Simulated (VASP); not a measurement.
# Bi2Se3 (R-3m) in VASP: single point with PBE+D3(BJ)

Aim: the single point of Bi2Se3 with PBE+D3(BJ).

Everything below comes from runs of VASP 6.6.1. Logs are shortened: lines on timing, memory, paths and dates and some standing lists are left out, and cuts for length are marked.

### Step 1. The cell of the first run

Symmetry: R-3m, No. 166, trigonal system. The conventional cell has a = 4.133 Å, b = 4.133 Å, c = 28.777 Å, α = 90.00°, β = 90.00°, γ = 120.00°. Bi (site symmetry 3m) has 6 Se at 2.94 to 3.04 Å within 3.9 Å. Within 4.4 Å of Se (site symmetry -3m) lie 6 Bi at 3.04 Å and 12 Se at 4.13 to 4.32 Å. Se (site symmetry 3m) has 3 Bi at 2.94 Å and 3 Se at 3.37 Å within 3.9 Å.

### Step 2. Single point, PBE+D3(BJ)

INCAR reads:

```
ALGO = Normal
EDIFF = 1E-6
ENCUT = 500
GGA = PE
GGA_COMPAT = F
ISIF = 2
ISMEAR = 0
IVDW = 12
LASPH = T
LCHARG = T
LELF = T
LREAL = F
LVHAR = T
LWAVE = F
NBANDS = 32
NELM = 120
PREC = Accurate
SIGMA = 0.1
```

KPOINTS reads:

```
k-points
0
Gamma
  6 6 6
```

POSCAR reads:

```
Bi2Se3
1.0
    2.0664066107      1.1930404130      9.5924512478
   -2.0664066107      1.1930404130      9.5924512478
    0.0000000000     -2.3860808258      9.5924512478
Bi Se
2 3
Direct
    0.3990000000      0.3990000000      0.3990000000
    0.6010000000      0.6010000000      0.6010000000
    0.0000000000      0.0000000000      0.0000000000
    0.2080000000      0.2080000000      0.2080000000
    0.7920000000      0.7920000000      0.7920000000
```

Potentials or basis: VASP PAW PBE potentials, release 64 (Bi_d, Se).

Launch:

```sh
> cat potpaw_PBE.64/Bi_d/POTCAR potpaw_PBE.64/Se/POTCAR > POTCAR
> mpirun -np 1 vasp_std > vasp.out
```

OUTCAR:

```text
EDIFF = 1E-6
   ENCUT = 500
   GGA = PE
   ISIF = 2
   ISMEAR = 0
   IVDW = 12
   LASPH = T
   LREAL = F
   NELM = 120
   PREC = Accurate
 IVDW          = 12

 ion  position               nearest neighbor table
   1  0.399  0.399  0.399-   5 2.94   5 2.94   5 2.94   3 3.04   3 3.04   3 3.04
   2  0.601  0.601  0.601-   4 2.94   4 2.94   4 2.94   3 3.04   3 3.04   3 3.04
   3  0.000  0.000  0.000-   2 3.04   2 3.04   1 3.04   1 3.04   2 3.04   1 3.04
   4  0.208  0.208  0.208-   2 2.94   2 2.94   2 2.94
   5  0.792  0.792  0.792-   1 2.94   1 2.94   1 2.94

  LATTYP: Found a trigonal (rhomboedric) cell.
 ALAT       =     9.8847611326
 COS(alpha) =     0.9125964238

  Lattice vectors:

 A1 = (   2.0664066107,   1.1930404130,   9.5924512478)
 A2 = (  -2.0664066107,   1.1930404130,   9.5924512478)
 A3 = (   0.0000000000,  -2.3860808258,   9.5924512478)

Analysis of symmetry for initial positions (statically):
=====================================================================
 Subroutine PRICEL returns:
 Original cell was already a primitive cell.

 Routine SETGRP: Setting up the symmetry group for a
 trigonal (rhombohedral) supercell.

 Subroutine GETGRP returns: Found 12 space group operations
 (whereof 12 operations were pure point group operations)
 out of a pool of 12 trial point group operations.

The static configuration has the point symmetry D_3d.

Analysis of symmetry for dynamics (positions and initial velocities):
=====================================================================
 Subroutine PRICEL returns:
 Original cell was already a primitive cell.

 Routine SETGRP: Setting up the symmetry group for a
 trigonal (rhombohedral) supercell.

 Subroutine GETGRP returns: Found 12 space group operations
 (whereof 12 operations were pure point group operations)
 out of a pool of 12 trial point group operations.

The dynamic configuration has the point symmetry D_3d.

 Subroutine INISYM returns: Found 12 space group operations
 (whereof 12 operations are pure point group operations),
 and found     1 'primitive' translations

----------------------------------------------------------------------------------------

                                     Primitive cell

  volume of cell :     141.8900

  direct lattice vectors                    reciprocal lattice vectors
     2.066406611  1.193040413  9.592451248     0.241965931  0.139699096  0.034749547
    -2.066406611  1.193040413  9.592451248    -0.241965931  0.139699096  0.034749547
     0.000000000 -2.386080826  9.592451248     0.000000000 -0.279398191  0.034749547

  length of vectors
     9.884761133  9.884761133  9.884761133     0.281550848  0.281550848  0.281550848

  position of ions in fractional coordinates (direct lattice)
     0.399000000  0.399000000  0.399000000
     0.601000000  0.601000000  0.601000000
     0.000000000  0.000000000  0.000000000
     0.208000000  0.208000000  0.208000000
     0.792000000  0.792000000  0.792000000

  ion indices of the primitive-cell ions
   primitive index   ion index
                 1           1
                 2           2
                 3           3
                 4           4
                 5           5

----------------------------------------------------------------------------------------

 KPOINTS: k-points

Automatic generation of k-mesh.
 Grid dimensions read from file:
 generate k-points for:    6    6    6

 Generating k-lattice:

  Cartesian coordinates                     Fractional coordinates (reciprocal lattice)
     0.040327655  0.023283183  0.005791591     0.166666667  0.000000000  0.000000000
    -0.040327655  0.023283183  0.005791591     0.000000000  0.166666667  0.000000000
     0.000000000 -0.046566365  0.005791591     0.000000000  0.000000000  0.166666667

  Length of vectors
     0.046925141  0.046925141  0.046925141

  Shift w.r.t. Gamma in fractional coordinates (k-lattice)
     0.000000000  0.000000000  0.000000000

 Subroutine IBZKPT returns following result:
 ===========================================

 Found     32 irreducible k-points:

 Following reciprocal coordinates:
            Coordinates               Weight
  0.000000  0.000000  0.000000      1.000000
  0.166667  0.000000 -0.000000      6.000000
  0.333333  0.000000  0.000000      6.000000
  0.500000  0.000000  0.000000      3.000000
  0.166667  0.166667 -0.000000      6.000000
  0.333333  0.166667 -0.000000     12.000000
[... 16 lines left out ...]
  0.500000  0.500000  0.166667      6.000000
 -0.333333  0.500000  0.166667     12.000000
 [... further k-points ...]
   k-points           NKPTS =     32   k-points in BZ     NKDIM =     32   number of bands    NBANDS=     32
   number of dos      NEDOS =    301   number of ions     NIONS =      5
   total plane-waves  NPLWV = 373248
   dimension x,y,z NGX =    72 NGY =   72 NGZ =   72
   dimension x,y,z NGXF=   144 NGYF=  144 NGZF=  144
   ions per type =               2   3
   NGX,Y,Z   is equivalent  to a cutoff of  12.11, 12.11, 12.11 a.u.
   NGXF,Y,Z  is equivalent  to a cutoff of  24.22, 24.22, 24.22 a.u.
 SYSTEM =  unknown system
   PREC   = accura    normal or accurate (medium, high low for compatibility)
   ISTART =      0    job   : 0-new  1-cont  2-samecut
   ICHARG =      2    charge: 1-file 2-atom 10-const
   ISPIN  =      1    spin polarized calculation?
   LNONCOLLINEAR =      F non collinear calculations
   LSORBIT =      F    spin-orbit coupling
   LASPH  =      T    aspherical Exc in radial PAW
   ENCUT  =  500.0 eV  36.75 Ry    6.06 a.u.  18.02 18.02 18.02*2*pi/ulx,y,z
   NELM   =    120;   NELMIN=  2; NELMDL= -5     # of ELM steps
   EDIFF  = 0.1E-05   stopping-criterion for ELM
   LREAL  =      F    real-space projection
   EDIFFG = 0.1E-04   stopping-criterion for IOM
   NSW    =      0    number of steps for IOM
   IBRION =     -1    ionic relax: 0-MD 1-quasi-New 2-CG
   NFREE  =      0    steps in history (QN), initial steepest desc. (CG)
   ISIF   =      2    stress and relaxation
   ISYM   =      2    0-nonsym 1-usesym 2-fastsym
   POTIM  = 0.5000    time-step for ionic-motion
   TEBEG  =    0.0;   TEEND  =   0.0 temperature during run
   PSTRESS=    0.0 pullay stress
   NELECT =      48.0000    total number of electrons
   NUPDOWN=      -1.0000    fix difference up-down
   EMIN   =  10.00;   EMAX   =-10.00  energy-range for DOS
   EFERMI =   0.00;   METHOD = LEGACY
   ISMEAR =     0;   SIGMA  =   0.10  broadening in eV -4-tet -1-fermi 0-gaus
   EFERMI_NEDOS =   21; number of points for ismear=-14 and -15
   IALGO  =     38    algorithm
   IMIX   =      4    mixing-type and parameters
     AMIX     =   0.40;   BMIX     =  1.00
     AMIX_MAG =   1.60;   BMIX_MAG =  1.00
  volume/ion in A,a.u.               =      28.38       191.50
  Fermi-wavevector in a.u.,A,eV,Ry     =   1.140700  2.155610 17.703843  1.301196
  Thomas-Fermi vector in A             =   2.277401
   LORBIT       =      0    0 simple, 1 ext, 2 COOP (PROOUT), +10 PAW based schemes
   GGA     = PE    functional components
   LHFCALC =     F    Hartree Fock is set to
   AEXX    =    0.0000 exact exchange contribution
   IVDW    =    12    specifies the selected vdW correction
   LEPSILON=     F    determine dielectric tensor
   LRPA    =     F    only Hartree local field effects (RPA)
 non-spin polarized calculation
 Gauss-broadening in eV      SIGMA  =   0.10
  energy-cutoff  :      500.00
  volume of cell :      141.89
 maximum number of plane-waves:      3638
   NGX = 35   NGY = 35   NGZ = 35

 number of electron      47.9999993 magnetization

 Free energy of the ion-electron system (eV)
  ---------------------------------------------------
  ext. energy  EPLUGINS =         0.00000000
  ---------------------------------------------------
  free energy    TOTEN  =       -20.04367636 eV

  energy without entropy =      -20.04344288  energy(sigma->0) =      -20.04355962

 E-fermi :   5.1721     XC(G=0):  -9.5370

 val. band max:        5.0823611573   @ k =   0.0000   0.0000   0.0000
 cond. band min:       5.2618438912   @ k =   0.0000   0.0000   0.0000
 fundamental gap:      0.1794827339
 Fermi energy:         5.1721025273

 k-point     1 :       0.0000    0.0000    0.0000
  band No.  band energies     occupation
      1     -18.1700      2.00000
      2     -18.1700      2.00000
      3     -18.1685      2.00000
      4     -18.1685      2.00000
      5     -18.1565      2.00000
      6     -18.1537      2.00000
[... 24 lines left out ...]
     31      10.7402      0.00000
     32      11.5077      0.00000

 k-point     2 :       0.1667    0.0000   -0.0000
  band No.  band energies     occupation
      1     -18.1723      2.00000
      2     -18.1701      2.00000
      3     -18.1633      2.00000
      4     -18.1619      2.00000
      5     -18.1532      2.00000
      6     -18.1512      2.00000
[... 24 lines left out ...]
     31       9.9429      0.00000
     32      11.0325      0.00000

 k-point     3 :       0.3333    0.0000    0.0000
  band No.  band energies     occupation
      1     -18.1792      2.00000
      2     -18.1750      2.00000
      3     -18.1595      2.00000
      4     -18.1538      2.00000
      5     -18.1512      2.00000
      6     -18.1490      2.00000
[... 24 lines left out ...]
     31       9.1861      0.00000
     32      11.1694      0.00000

 k-point     4 :       0.5000    0.0000    0.0000
  band No.  band energies     occupation
      1     -18.1835      2.00000
      2     -18.1781      2.00000
      3     -18.1632      2.00000
      4     -18.1568      2.00000
      5     -18.1511      2.00000
      6     -18.1451      2.00000
[... 654 lines left out ...]
     31       9.5453      0.00000
     32      11.8636      0.00000

 k-point    23 :       0.5000    0.5000    0.1667
  band No.  band energies     occupation
      1     -18.1792      2.00000
      2     -18.1751      2.00000
      3     -18.1594      2.00000
      4     -18.1539      2.00000
      5     -18.1512      2.00000
      6     -18.1490      2.00000
[... 24 lines left out ...]
     31       9.2107      0.00000
     32      11.0117      0.00000

 k-point    24 :      -0.3333    0.5000    0.1667
  band No.  band energies     occupation
      1     -18.1762      2.00000
      2     -18.1715      2.00000
      3     -18.1597      2.00000
      4     -18.1559      2.00000
      5     -18.1541      2.00000
      6     -18.1498      2.00000
[... 24 lines left out ...]
     31       9.6856      0.00000
     32      11.4458      0.00000

 [... further k-points ...]

------------------------ aborting loop because EDIFF is reached ----------------------------------------

 Edisp (eV)   -2.00301

 E8    (eV) :    -0.9064

  FORCE on cell =-STRESS in cart. coord.  units (eV):
  Direction    XX          YY          ZZ          XY          YZ          ZX
  --------------------------------------------------------------------------------------
  -------------------------------------------------------------------------------------
  Total      -1.08035    -1.08035    -2.34511    -0.00000    -0.00000     0.00000
  in kB     -12.19901   -12.19901   -26.48020    -0.00000    -0.00000     0.00000
  external pressure =      -16.96 kB  Pullay stress =        0.00 kB

 VOLUME and BASIS-vectors are now :
 -----------------------------------------------------------------------------
  energy-cutoff  :      500.00
  volume of cell :      141.89
      direct lattice vectors                 reciprocal lattice vectors
     2.066406611  1.193040413  9.592451248     0.241965931  0.139699096  0.034749547
    -2.066406611  1.193040413  9.592451248    -0.241965931  0.139699096  0.034749547
     0.000000000 -2.386080826  9.592451248     0.000000000 -0.279398191  0.034749547

 POSITION                                       TOTAL-FORCE (eV/Angst)
 -----------------------------------------------------------------------------------
      0.00000      0.00000     11.48216         0.000000      0.000000      0.942833
      0.00000      0.00000     17.29519         0.000000     -0.000000     -0.942833
      0.00000      0.00000      0.00000         0.000000     -0.000000      0.000000
      0.00000      0.00000      5.98569         0.000000      0.000000      0.816096
      0.00000      0.00000     22.79166         0.000000     -0.000000     -0.816096
 -----------------------------------------------------------------------------------
    total drift:                                0.000000     -0.000000     -0.000000

  FREE ENERGIE OF THE ION-ELECTRON SYSTEM (eV)
  ---------------------------------------------------
  free  energy   TOTEN  =       -22.0466841299 eV

  energy  without entropy=      -22.0464506540  energy(sigma->0) =      -22.04656739
```

It took 17 min on 1 thread of Intel Xeon 8259CL, shared host; peak memory 0.76 GiB.

What came out:

```
Free energy                : -22.0467 eV
Pressure                   : -1.7 GPa
Largest force              : 0.943 eV/Å
Band gap on the k mesh     : 0.18 eV
Dispersion energy per atom : -0.401 eV
```

Forces in eV/Å, atoms in the order of the input:
```
Bi   0.000  0.000  0.943
Bi   0.000  0.000 -0.943
Se   0.000  0.000  0.000
Se   0.000  0.000  0.816
Se   0.000  0.000 -0.816
```

Caveat: spin-orbit coupling is left out, which moves the levels of the heavy elements.
